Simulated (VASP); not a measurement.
Cr:

```
CELL_PARAMETERS angstrom
0.00000 2.52977 2.52977
2.52977 0.00000 2.52977
2.52977 2.52977 0.00000
ATOMIC_POSITIONS crystal
Cr 0.12500 0.12500 0.12500
Cr 0.87500 0.87500 0.87500
```

This isn't the form of Cr at room conditions, which is bcc.

| Property | Result |
| --- | --- |
| Program | VASP 6.6.1 |
| Task | relaxation of cell and atoms |
| Functional | BLYP |
| Potentials or basis | VASP PAW PBE potentials, release 64 (Cr_pv) |
| Cutoff | 500 eV |
| k mesh | 11 × 11 × 11 |
| Occupations | fermi-dirac, width 0.05 eV |
| Spin | collinear spin, antiferromagnetic start |
| Starting moments | [1.5, -1.5] μB |

At the start: pressure 15.1 GPa; volume 16.19 Å³/atom.

Question: How do energy, volume and symmetry change on relaxing?

Answer: Over 4 steps the energy falls by 160.1 meV/atom and the volume is 20.45 Å³/atom (+26.3 %); space group Fd-3m (No. 227, to 0.1 Å) before and after; moment 0.00 μB per cell.

The path:
```csv
step,energy change (eV),largest force (eV/Å),pressure (GPa),volume (Å³)
1,0.0000,0.0000,15.08,32.38
2,-0.3180,0.0000,0.80,40.06
3,-0.3202,0.0000,-0.13,41.09
4,-0.3203,0.0000,0.03,40.90
```

Final structure:
```
Cr
1.0
     0.00000    2.73463    2.73463
     2.73463    0.00000    2.73463
     2.73463    2.73463    0.00000
Cr
2
Direct
  0.12500 0.12500 0.12500
  0.87500 0.87500 0.87500
```

Caveat: the volume moved by over 15 % at a fixed basis, so the end points are rough; the antiferromagnetic order is the one typed at the start, and another may lie lower; the PAW data sets were made with another functional, which shifts forces and pressure a little.

Run time: the BLYP cell relaxation behind this (2 atoms in its input) took 9.4 min of wall time on one MPI rank of Intel Xeon 8259CL. Launch command: `mpirun -np 1 vasp_std > vasp.out`. The host was shared with other jobs, which can slow a run.
